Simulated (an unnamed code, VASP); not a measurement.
## Two plane-wave programs on TaGe2

```
Ta Ge
1.0
     4.93800    0.00000    0.00000
    -2.46900    4.27643    0.00000
     0.00000    0.00000    6.73000
Ta Ge
3 6
Direct
  0.50000 0.00000 0.50000
  0.50000 0.50000 0.83333
  0.00000 0.50000 0.16667
  0.16400 0.32800 0.50000
  0.83600 0.16400 0.83333
  0.67200 0.83600 0.16667
  0.83600 0.67200 0.50000
  0.16400 0.83600 0.83333
  0.32800 0.16400 0.16667
```

Alike in both runs: task single point; functional LDA; k mesh 9 × 9 × 6; occupations gaussian, width 0.05 eV; no spin polarisation.

```csv
,VASP,unnamed code
version,VASP 6.6.1,unnamed code
potentials or method,"VASP PAW LDA potentials, release 64 (Ta_pv, Ge_d)","scalar-relativistic, plane waves, PAW"
plane-wave cutoff (eV),500,420
valence electrons in the cell,117,123
```

VASP gave:

- gap on the k mesh at the Fermi level (eV): none
- pressure (GPa): -3.0
- traceless stress, the component that is largest in VASP (GPa): -0.34
- rms of the force components (eV/Å): 0.011

**Question.** What did the unnamed code give for the same quantities?

**Answer.** gap on the k mesh at the Fermi level (eV): none; pressure (GPa): -3.5; traceless stress, the component that is largest in VASP (GPa): -0.47; rms of the force components (eV/Å): 0.015.

LDA's correlation is that of Perdew and Zunger in VASP and of Perdew and Wang (1992) in the unnamed code. Atom by atom the forces differ by 0.004 eV/Å (rms over components). A gap of «none» marks a metal or a gap that the smearing closes. VASP's potentials hold 117 valence electrons a cell and the unnamed code's 123, so a difference there can come from the potentials and not from the codes.

Spin-orbit coupling is off throughout.

How long it took:

- unnamed code: 132 s of wall time on 2 threads of an Arm Neoverse N1, started by `dft run input.yaml --threads 2 --pin off --max-ram 4096MiB --backend cpu --events-out ev --progress --plain --runs-dir out`.

Each run was timed once on a host shared with other jobs, which can slow it. A time includes anything else that the run computed. The unnamed code was a development build. These times show the scale of the cost.
